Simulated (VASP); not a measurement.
Wanted: the native input for a VASP 6.6.1 run.

```yaml
Task: single point
Functional: PBEsol
Potentials_or_basis: VASP PAW PBE potentials, release 64 (Ga_d, N)
Cutoff: 600 eV
k_mesh: 8 × 6 × 6
Occupations: gaussian, width 0.02 eV
Spin: no spin polarisation
Dipole_correction: no
Further_INCAR_settings: ALGO = Normal; EDIFF = 1e-06; NBANDS = 46
```

The structure of GaN lies in POSCAR:

```
GaN
1.0
    3.1842808932      0.0000000000      0.0000000000
    0.0000000000      5.1806952463      0.0000000000
    0.0000000000      0.0000000000      5.5129267868
Ga N
4 4
Direct
    0.5000000000     -0.0000762989      0.0000115200
    1.0000000000      0.4999237011      0.1666470300
    1.0000000000     -0.0000762989      0.5000115200
    0.5000000000      0.4999237011      0.6666470300
    0.5000000000      0.6230762989      0.0000407229
    1.0000000000      0.1230762989      0.1666178271
    1.0000000000      0.6230762989      0.5000407229
    0.5000000000      0.1230762989      0.6666178271
```

The input as run:

INCAR

```
PREC = Accurate ; ENCUT = 600
EDIFF = 1E-6 ; ISMEAR = 0
SIGMA = 0.02 ; LREAL = F
LASPH = T ; NELM = 120
ALGO = Normal ; ISIF = 2
LWAVE = F ; LCHARG = T
GGA = PS ; LELF = T
LVHAR = T ; NBANDS = 46
GGA_COMPAT = F
```

KPOINTS

```
Automatic mesh
0
Gamma
  8 6 6
```

Potentials or basis: VASP PAW PBE potentials, release 64 (Ga_d, N).

Command:

```console
$ cat potpaw_PBE.64/Ga_d/POTCAR potpaw_PBE.64/N/POTCAR > POTCAR
$ mpirun -np 1 vasp_std > vasp.out
```

It gave:

```yaml
Pressure: -0.3 GPa
Band_gap_on_the_k_mesh: 1.90 eV
```

Caveat: the PAW data sets were made with another functional, which shifts forces and pressure a little.

Run time: 8.1 min on 1 thread of Oxide Virtual Turin-like Processor, on a shared host, peak memory 0.4 GiB.
